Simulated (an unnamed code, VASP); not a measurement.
## Ag in VASP and in the unnamed code

Contents of INCAR:

```
SYSTEM = Ag
PREC     = Accurate       ! precision mode
ENCUT    = 520            ! plane-wave cutoff, eV
EDIFF    = 1E-7           ! SCF threshold, eV
ISMEAR   = 0              ! smearing method
SIGMA    = 0.03           ! smearing width, eV
LREAL    = .FALSE.        ! projectors in reciprocal space
LASPH    = .TRUE.         ! aspherical terms in the spheres
NELM     = 100            ! most SCF steps
ALGO     = Normal         ! electronic algorithm
ISIF     = 2              ! what is computed and relaxed
LWAVE    = .FALSE.        ! write WAVECAR
LCHARG   = .FALSE.        ! write CHGCAR
GGA      = CA             ! functional
NBANDS   = 12             ! bands
```

File KPOINTS:

```
regular mesh
0
G
  13 13 13
  0 0 0
```

The input POSCAR:

```
Ag
1.0
    0.0000000000      1.9996579419      1.9996579419
    1.9996579419      0.0000000000      1.9996579419
    1.9996579419      1.9996579419      0.0000000000
Ag
1
Direct
    0.0000000000      0.0000000000      0.0000000000
```

Input for the unnamed code:

```yaml
crystal:
  lattice:
    - [0.0, 1.9996579419, 1.9996579419]
    - [1.9996579419, 0.0, 1.9996579419]
    - [1.9996579419, 1.9996579419, 0.0]
  atoms:
    - { symbol: Ag, position: [0.0, 0.0, 0.0] }
hamiltonian:
  xc: lda
  pseudopotentials:
    kind: paw
    paw:
      Ag: "pseudopotentials/Ag.paw"
basis:
  ecutwfc: 420
  fft_grid_basis: typed
kpoints:
  mp_grid: { grid: [13, 13, 13], shift: [0, 0, 0] }
magnetization:
  spin_polarized: false
scf:
  occupations: { method: gaussian, width: 0.03 }
  lower_state_search: "off"
output:
  stress: true
```

Alike in both runs: task single point; functional LDA; k mesh 13 × 13 × 13; occupations gaussian, width 0.03 eV; no spin polarisation.

|  | VASP | unnamed code |
| --- | --- | --- |
| version | VASP 6.6.1 | unnamed code |
| potentials or method | VASP PAW LDA potentials, release 64 (Ag), cutoff 520 eV | plane waves (420 eV) with PAW, scalar-relativistic |
| valence electrons in the cell | 11 | 19 |

VASP gave:

- pressure (GPa): 0.1

Problem. What did the unnamed code give for the same quantities?

Solution. Pressure (GPa): -0.1.

LDA's correlation is that of Perdew and Zunger in VASP and of Perdew and Wang (1992) in the unnamed code. VASP's potentials hold 11 valence electrons a cell and the unnamed code's 19, so a difference there can come from the potentials and not from the codes.

Time and hardware:

- unnamed code: 0.62 s of wall time on 2 threads of an Intel Xeon 6975P-C (Granite Rapids), started by `dft run input.yaml --threads 2 --pin off --max-ram 5120MiB --backend cpu --events-out ev --progress --plain --runs-dir out`.

Each time is that of a single run on a host shared with other jobs, which can slow it. A run may also have computed things that aren't shown. The unnamed code was a development build.
